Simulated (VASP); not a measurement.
# TiO2 in VASP: further runs

TiO2 is run at these levels: HSE06; tasks: single point.

Program: VASP 6.6.1. These are calculated values, not measurements. Logs are shortened: lines on timing, memory, paths and dates and some standing lists are left out, and cuts for length are marked.

### Step 1. The cell of the first run

Symmetry: R-3m, No. 166, trigonal system. Conventional cell: a = 3.400 Å, b = 3.400 Å, c = 8.265 Å, α = 90.00°, β = 90.00°, γ = 120.00°. Within 2.7 Å of Ti (site symmetry -3m) lie 8 O at 2.07 to 2.08 Å. Within 2.7 Å of O (site symmetry 3m) lie 4 Ti at 2.07 to 2.08 Å and 6 O at 2.40 Å.

### Step 2. Single point, HSE06 (epitaxial 111 strain +0.3%)

POSCAR

```
TiO2
1.0
   -0.0120941615      2.3919235782      2.3919235782
    2.3919235782     -0.0120941615      2.3919235782
    2.3919235782      2.3919235782     -0.0120941615
Ti O
1 2
Direct
    0.0000000000      0.0000000000      0.0000000000
    0.2502915068      0.2502915068      0.2502915068
    0.7497084932      0.7497084932      0.7497084932
```

INCAR.step1

```
  PREC = Accurate
  ENCUT = 520
  EDIFF = 1E-5
  ISMEAR = 0
  SIGMA = 0.01
  LREAL = False
  LASPH = True
  NELM = 120
  ALGO = Normal
  ISIF = 2
  LWAVE = True
  LCHARG = False
  GGA = PE
  NBANDS = 19
  GGA_COMPAT = False
  KPAR = 4
```

INCAR.step2

```
  PREC = Accurate
  ENCUT = 520
  EDIFF = 1E-6
  ISMEAR = 0
  SIGMA = 0.01
  LREAL = False
  LASPH = True
  NELM = 120
  ALGO = Normal
  ISIF = 2
  LWAVE = False
  LCHARG = False
  GGA = PE
  LHFCALC = True
  HFSCREEN = 0.2079
  PRECFOCK = Normal
  ISTART = 1
  NBANDS = 19
  GGA_COMPAT = False
  KPAR = 4
```

KPOINTS

```
regular mesh
0
Gamma
  6 6 6
```

Potentials or basis: VASP PAW PBE potentials, release 64 (Ti_sv, O).

The run is started by

```bash
$ cat potpaw_PBE.64/Ti_sv/POTCAR potpaw_PBE.64/O/POTCAR > POTCAR
$ cp INCAR.step1 INCAR
$ mpirun -np 4 vasp_std > vasp.out
$ cp INCAR.step2 INCAR
$ mpirun -np 4 vasp_std > vasp.out
```

OUTCAR:

```text
PREC = Accurate
   ENCUT = 520
   EDIFF = 1E-6
   ISMEAR = 0
   LREAL = False
   LASPH = True
   NELM = 120
   ISIF = 2
   GGA = PE
   LHFCALC = True
   HFSCREEN = 0.2079
   PRECFOCK = Normal
   ISTART = 1

 ion  position               nearest neighbor table
   1  0.000  0.000  0.000-   2 2.07   3 2.07   3 2.08   3 2.08   3 2.08   2 2.08   2 2.08   2 2.08

   2  0.250  0.250  0.250-   1 2.07   1 2.08   1 2.08   1 2.08
   3  0.750  0.750  0.750-   1 2.07   1 2.08   1 2.08   1 2.08

  LATTYP: Found a trigonal (rhomboedric) cell.
 ALAT       =     3.3827123846
 COS(alpha) =     0.4949374242

  Lattice vectors:

 A1 = (  -0.0120941615,   2.3919235782,   2.3919235782)
 A2 = (   2.3919235782,  -0.0120941615,   2.3919235782)
 A3 = (   2.3919235782,   2.3919235782,  -0.0120941615)

Analysis of symmetry for initial positions (statically):
=====================================================================
 Subroutine PRICEL returns:
 Original cell was already a primitive cell.

 Routine SETGRP: Setting up the symmetry group for a
 trigonal (rhombohedral) supercell.

 Subroutine GETGRP returns: Found 12 space group operations
 (whereof 12 operations were pure point group operations)
 out of a pool of 12 trial point group operations.

The static configuration has the point symmetry D_3d.

Analysis of symmetry for dynamics (positions and initial velocities):
=====================================================================
 Subroutine PRICEL returns:
 Original cell was already a primitive cell.

 Routine SETGRP: Setting up the symmetry group for a
 trigonal (rhombohedral) supercell.

 Subroutine GETGRP returns: Found 12 space group operations
 (whereof 12 operations were pure point group operations)
 out of a pool of 12 trial point group operations.

The dynamic configuration has the point symmetry D_3d.

 Subroutine INISYM returns: Found 12 space group operations
 (whereof 12 operations are pure point group operations),
 and found     1 'primitive' translations

----------------------------------------------------------------------------------------

                                     Primitive cell

  volume of cell :      27.5774

  direct lattice vectors                    reciprocal lattice vectors
    -0.012094162  2.391923578  2.391923578    -0.207458009  0.208512299  0.208512299
     2.391923578 -0.012094162  2.391923578     0.208512299 -0.207458009  0.208512299
     2.391923578  2.391923578 -0.012094162     0.208512299  0.208512299 -0.207458009

  length of vectors
     3.382712385  3.382712385  3.382712385     0.360546229  0.360546229  0.360546229

  position of ions in fractional coordinates (direct lattice)
     0.000000000  0.000000000  0.000000000
     0.250291507  0.250291507  0.250291507
     0.749708493  0.749708493  0.749708493

  ion indices of the primitive-cell ions
   primitive index   ion index
                 1           1
                 2           2
                 3           3

----------------------------------------------------------------------------------------

 KPOINTS: regular mesh

Automatic generation of k-mesh.
 Grid dimensions read from file:
 generate k-points for:    6    6    6

 Generating k-lattice:

  Cartesian coordinates                     Fractional coordinates (reciprocal lattice)
    -0.034576335  0.034752050  0.034752050     0.166666667  0.000000000 -0.000000000
     0.034752050 -0.034576335  0.034752050     0.000000000  0.166666667 -0.000000000
     0.034752050  0.034752050 -0.034576335     0.000000000  0.000000000  0.166666667

  Length of vectors
     0.060091038  0.060091038  0.060091038

  Shift w.r.t. Gamma in fractional coordinates (k-lattice)
     0.000000000  0.000000000  0.000000000

 Subroutine IBZKPT returns following result:
 ===========================================

 Found     32 irreducible k-points:

 Following reciprocal coordinates:
            Coordinates               Weight
  0.000000  0.000000  0.000000      1.000000
  0.166667  0.000000 -0.000000      6.000000
  0.333333  0.000000  0.000000      6.000000
  0.500000 -0.000000 -0.000000      3.000000
  0.166667  0.166667  0.000000      6.000000
  0.333333  0.166667  0.000000     12.000000
[... 16 lines left out ...]
  0.500000  0.500000  0.166667      6.000000
 -0.333333  0.500000  0.166667     12.000000
 [... further k-points ...]
   k-points           NKPTS =     32   k-points in BZ     NKDIM =    216   number of bands    NBANDS=     19
   number of dos      NEDOS =    301   number of ions     NIONS =      3
   total plane-waves  NPLWV =  21952
   dimension x,y,z NGX =    28 NGY =   28 NGZ =   28
   dimension x,y,z NGXF=    56 NGYF=   56 NGZF=   56
   ions per type =               1   2
   NGX,Y,Z   is equivalent  to a cutoff of  13.76, 13.76, 13.76 a.u.
   NGXF,Y,Z  is equivalent  to a cutoff of  27.52, 27.52, 27.52 a.u.
 SYSTEM =  unknown system
   PREC   = accura    normal or accurate (medium, high low for compatibility)
   ISTART =      1    job   : 0-new  1-cont  2-samecut
   ICHARG =      0    charge: 1-file 2-atom 10-const
   ISPIN  =      1    spin polarized calculation?
   LNONCOLLINEAR =      F non collinear calculations
   LSORBIT =      F    spin-orbit coupling
   LASPH  =      T    aspherical Exc in radial PAW
   ENCUT  =  520.0 eV  38.22 Ry    6.18 a.u.   6.29  6.29  6.29*2*pi/ulx,y,z
   NELM   =    120;   NELMIN=  2; NELMDL=  0     # of ELM steps
   EDIFF  = 0.1E-05   stopping-criterion for ELM
   LREAL  =      F    real-space projection
   EDIFFG = 0.1E-04   stopping-criterion for IOM
   NSW    =      0    number of steps for IOM
   IBRION =     -1    ionic relax: 0-MD 1-quasi-New 2-CG
   NFREE  =      0    steps in history (QN), initial steepest desc. (CG)
   ISIF   =      2    stress and relaxation
   ISYM   =      3    0-nonsym 1-usesym 2-fastsym
   POTIM  = 0.5000    time-step for ionic-motion
   TEBEG  =    0.0;   TEEND  =   0.0 temperature during run
   PSTRESS=    0.0 pullay stress
   NELECT =      24.0000    total number of electrons
   NUPDOWN=      -1.0000    fix difference up-down
   EMIN   =  10.00;   EMAX   =-10.00  energy-range for DOS
   EFERMI =   0.00;   METHOD = LEGACY
   ISMEAR =     0;   SIGMA  =   0.01  broadening in eV -4-tet -1-fermi 0-gaus
   EFERMI_NEDOS =   21; number of points for ismear=-14 and -15
   IALGO  =     38    algorithm
   IMIX   =      1    mixing-type and parameters
     AMIX     =   0.40;   BMIX     =  1.00
     AMIX_MAG =   1.60;   BMIX_MAG =  1.00
  volume/ion in A,a.u.               =       9.19        62.03
  Fermi-wavevector in a.u.,A,eV,Ry     =   1.563007  2.953654 33.238892  2.442990
  Thomas-Fermi vector in A             =   2.665841
   LORBIT       =      0    0 simple, 1 ext, 2 COOP (PROOUT), +10 PAW based schemes
   GGA     = PE    functional components
   LHFCALC =     T    Hartree Fock is set to
   PRECFOCK=normal    Normal, Fast or Accurate (Low or Medium for compatibility)
   ENCUT4O =  -1.0   cutoff for four orbital integrals eV
   NKREDX  =     1    reduce k-point grid by
   NKREDY  =     1    reduce k-point grid by
   NKREDZ  =     1    reduce k-point grid by
   AEXX    =    0.2500 exact exchange contribution
   HFSCREEN=    0.2079 screening length (either q_TF or 0.3 A-1)
   HFSCREENC=   0.2079 screening length for correlation (either q_TF or 0.3 A-1)
   ENCUTFOCK=  -1.0 apply spherical cutoff to Coloumb kernel
   IVDW    =     0    specifies the selected vdW correction
   LEPSILON=     F    determine dielectric tensor
   LRPA    =     F    only Hartree local field effects (RPA)
 non-spin polarized calculation
 Gauss-broadening in eV      SIGMA  =   0.01
  energy-cutoff  :      520.00
  volume of cell :       27.58
 maximum number of plane-waves:       754
 NGX is ok and might be reduce to    28

 number of electron      23.9999996 magnetization

 Free energy of the ion-electron system (eV)
  ---------------------------------------------------
  ext. energy  EPLUGINS =         0.00000000
  ---------------------------------------------------
  free energy    TOTEN  =       -32.26225605 eV

  energy without entropy =      -32.26225605  energy(sigma->0) =      -32.26225605

 E-fermi :   6.6747     XC(G=0): -10.0161

 val. band max:        6.5981285691   @ k =   0.5000   0.5000  -0.0000
 cond. band min:       9.1956245839   @ k =   0.0000   0.0000   0.0000
 fundamental gap:      2.5974960148
 Fermi energy:         6.6747137176

 k-point     1 :       0.0000    0.0000    0.0000
  band No.  band energies     occupation
      1     -55.6757      2.00000
      2     -30.0775      2.00000
      3     -30.0768      2.00000
      4     -30.0768      2.00000
      5     -15.0605      2.00000
      6     -10.9579      2.00000
[... 11 lines left out ...]
     18      15.6729      0.00000
     19      22.1707      0.00000

 k-point     2 :       0.1667    0.0000   -0.0000
  band No.  band energies     occupation
      1     -55.6698      2.00000
      2     -30.1487      2.00000
      3     -30.0867      2.00000
      4     -30.0857      2.00000
      5     -14.7171      2.00000
      6     -11.3516      2.00000
[... 11 lines left out ...]
     18      16.6707      0.00000
     19      22.1300      0.00000

 k-point     3 :       0.3333    0.0000    0.0000
  band No.  band energies     occupation
      1     -55.6579      2.00000
      2     -30.2880      2.00000
      3     -30.1051      2.00000
      4     -30.1034      2.00000
      5     -13.9288      2.00000
      6     -12.1072      2.00000
[... 11 lines left out ...]
     18      18.1715      0.00000
     19      22.4101      0.00000

 k-point     4 :       0.5000   -0.0000   -0.0000
  band No.  band energies     occupation
      1     -55.6519      2.00000
      2     -30.3558      2.00000
      3     -30.1143      2.00000
      4     -30.1122      2.00000
      5     -13.3693      2.00000
      6     -12.5925      2.00000
[... 407 lines left out ...]
     18      19.0200      0.00000
     19      22.9954      0.00000

 k-point    23 :       0.5000    0.5000    0.1667
  band No.  band energies     occupation
      1     -55.6454      2.00000
      2     -30.3332      2.00000
      3     -30.1862      2.00000
      4     -30.1533      2.00000
      5     -13.0522      2.00000
      6     -12.6031      2.00000
[... 11 lines left out ...]
     18      19.4560      0.00000
     19      22.9858      0.00000

 k-point    24 :      -0.3333    0.5000    0.1667
  band No.  band energies     occupation
      1     -55.6436      2.00000
      2     -30.3174      2.00000
      3     -30.2165      2.00000
      4     -30.1659      2.00000
      5     -12.8638      2.00000
      6     -12.7167      2.00000
[... 11 lines left out ...]
     18      19.8571      0.00000
     19      23.7116      0.00000

 [... further k-points ...]

------------------------ aborting loop because EDIFF is reached ----------------------------------------

  FORCE on cell =-STRESS in cart. coord.  units (eV):
  Direction    XX          YY          ZZ          XY          YZ          ZX
  --------------------------------------------------------------------------------------
  -------------------------------------------------------------------------------------
  Total       -0.5764896     -0.5764896     -0.5764896      0.0305323      0.0305323      0.0305323
  in kB      -33.4925904    -33.4925904    -33.4925904      1.7738475      1.7738475      1.7738475
  external PRESSURE =     -33.4925904 kB  Pullay stress =       0.0000000 kB

 VOLUME and BASIS-vectors are now :
 -----------------------------------------------------------------------------
  energy-cutoff  :      520.00
  volume of cell :       27.58
      direct lattice vectors                 reciprocal lattice vectors
    -0.012094162  2.391923578  2.391923578    -0.207458009  0.208512299  0.208512299
     2.391923578 -0.012094162  2.391923578     0.208512299 -0.207458009  0.208512299
     2.391923578  2.391923578 -0.012094162     0.208512299  0.208512299 -0.207458009

 POSITION                                       TOTAL-FORCE (eV/Angst)
 -----------------------------------------------------------------------------------
      0.00000      0.00000      0.00000         0.000000      0.000000     -0.000000
      1.19433      1.19433      1.19433        -0.002622     -0.002622     -0.002622
      3.57742      3.57742      3.57742         0.002622      0.002622      0.002622
 -----------------------------------------------------------------------------------
    total drift:                                0.000000      0.000000      0.000000

  FREE ENERGIE OF THE ION-ELECTRON SYSTEM (eV)
  ---------------------------------------------------
  free  energy   TOTEN  =       -32.2622560545 eV

  energy  without entropy=      -32.2622560545  energy(sigma->0) =      -32.26225605
```

Run time: 30 min. Hardware: 4 MPI ranks of Intel Xeon Platinum 8259CL at 2.50GHz (Skylake/Cascade Lake), shared host; peak memory 0.26 GiB.

Results:

| Property | Result |
| --- | --- |
| Free energy | -32.2623 eV |
| Pressure | -3.3 GPa |
| Largest force | 0.005 eV/Å |
| Band gap on the k mesh | 2.60 eV (least direct gap 3.32 eV) |

Forces on the atoms (eV/Å):
```
Ti   0.000  0.000  0.000
O   -0.003 -0.003 -0.003
O    0.003  0.003  0.003
```

Caveat: the cell differs from its parent crystal (epitaxial 111 strain +0.3%); the cell stands under tension; the structure was generated, so it needn't be the stable form of TiO2; the PAW data sets were made with another functional, which shifts forces and pressure a little. A k mesh can miss the band edges.

### Step 3. Single point, HSE06 (shear xy strain -3.4%)

POSCAR

```
TiO2
1.0
   -0.0405063807      2.3968272579      2.3968272579
    2.3968272579     -0.0405063807      2.3968272579
    2.3563208772      2.3563208772      0.0000000000
Ti O
1 2
Direct
    0.0000000000      0.0000000000      0.0000000000
    0.2518949748      0.2518949748      0.2481050252
    0.7481050252      0.7481050252      0.7518949748
```

INCAR.step1

```
  ALGO = Normal
  EDIFF = 1E-5
  ENCUT = 520
  GGA = PE
  GGA_COMPAT = False
  ISIF = 2
  ISMEAR = 0
  KPAR = 4
  LASPH = True
  LCHARG = False
  LREAL = False
  LWAVE = True
  NBANDS = 19
  NELM = 120
  PREC = Accurate
  SIGMA = 0.01
```

INCAR.step2

```
  ALGO = Normal
  EDIFF = 1E-6
  ENCUT = 520
  GGA = PE
  GGA_COMPAT = False
  HFSCREEN = 0.2079
  ISIF = 2
  ISMEAR = 0
  ISTART = 1
  KPAR = 4
  LASPH = True
  LCHARG = False
  LHFCALC = True
  LREAL = False
  LWAVE = False
  NBANDS = 19
  NELM = 120
  PREC = Accurate
  PRECFOCK = Normal
  SIGMA = 0.01
```

KPOINTS

```
k-points
0
Gamma
  6 6 6
```

Potentials or basis: VASP PAW PBE potentials, release 64 (Ti_sv, O).

The run is started by

```bash
$ cat potpaw_PBE.64/Ti_sv/POTCAR potpaw_PBE.64/O/POTCAR > POTCAR
$ cp INCAR.step1 INCAR
$ mpirun -np 4 vasp_std > vasp.out
$ cp INCAR.step2 INCAR
$ mpirun -np 4 vasp_std > vasp.out
```

OUTCAR:

```text
EDIFF = 1E-6
   ENCUT = 520
   GGA = PE
   HFSCREEN = 0.2079
   ISIF = 2
   ISMEAR = 0
   ISTART = 1
   LASPH = True
   LHFCALC = True
   LREAL = False
   NELM = 120
   PREC = Accurate
   PRECFOCK = Normal

 ion  position               nearest neighbor table
   1  0.000  0.000  0.000-   3 2.06   2 2.06   3 2.06   2 2.06   3 2.09   3 2.09   2 2.09   2 2.09

[... 736 lines left out ...]
------------------------ aborting loop because EDIFF is reached ----------------------------------------

  FORCE on cell =-STRESS in cart. coord.  units (eV):
  Direction    XX          YY          ZZ          XY          YZ          ZX
  --------------------------------------------------------------------------------------
  -------------------------------------------------------------------------------------
  Total       -0.4810530     -0.4810530     -0.4826920      0.2367052      0.0000000      0.0000000
  in kB      -27.9954432    -27.9954432    -28.0908250     13.7753383      0.0000000      0.0000000
  external PRESSURE =     -28.0272371 kB  Pullay stress =       0.0000000 kB

 VOLUME and BASIS-vectors are now :
 -----------------------------------------------------------------------------
  energy-cutoff  :      520.00
  volume of cell :       27.53
      direct lattice vectors                 reciprocal lattice vectors
    -0.040506381  2.396827258  2.396827258    -0.205142206  0.205142206  0.208609110
     2.396827258 -0.040506381  2.396827258     0.205142206 -0.205142206  0.208609110
     2.356320877  2.356320877  0.000000000     0.212195209  0.212195209 -0.208609110

 POSITION                                       TOTAL-FORCE (eV/Angst)
 -----------------------------------------------------------------------------------
      0.00000      0.00000      0.00000         0.000000     -0.000000     -0.000000
      1.17816      1.17816      1.20750        -0.000000     -0.000000     -0.017156
      3.53448      3.53448      3.58616         0.000000      0.000000      0.017156
 -----------------------------------------------------------------------------------
    total drift:                               -0.000000      0.000000     -0.000000

  FREE ENERGIE OF THE ION-ELECTRON SYSTEM (eV)
  ---------------------------------------------------
  free  energy   TOTEN  =       -32.2591558426 eV

  energy  without entropy=      -32.2591558426  energy(sigma->0) =      -32.25915584
```

Wall time 37 min (4 MPI ranks of Intel Xeon Platinum 8375C at 2.90GHz (Ice Lake), shared host); peak memory 0.27 GiB.

Results:

- Free energy: -32.2592 eV
- Pressure: -2.8 GPa
- Largest force: 0.017 eV/Å
- Band gap on the k mesh: 2.60 eV (least direct gap 3.32 eV)

Forces on the atoms (eV/Å):
```
Ti   0.000  0.000  0.000
O    0.000  0.000 -0.017
O    0.000  0.000  0.017
```

Levels at points of the mesh, in eV from the valence-band top:
```tsv
k point	band 9	band 10	band 11	band 12	band 13	band 14	band 15	band 16
(0.00, 0.00, 0.00)	-6.61	-1.06	-1.00	-0.95	2.60	2.61	6.87	6.92
(0.50, 0.00, 0.00)	-3.73	-3.68	-2.92	-2.79	2.88	2.97	4.08	6.56
(0.50, 0.50, 0.00)	-5.01	-2.57	-2.11	0.00	3.32	3.46	4.20	5.36
(0.00, 0.00, 0.50)	-3.79	-3.77	-2.95	-2.81	2.92	3.02	4.29	6.47
(0.50, 0.00, 0.50)	-5.17	-2.35	-2.35	0.00	3.33	3.46	4.18	5.57
```

Caveat: the cell differs from its parent crystal (shear xy strain -3.4%); the structure was generated, so it needn't be the stable form of TiO2; the PAW data sets were made with another functional, which shifts forces and pressure a little.
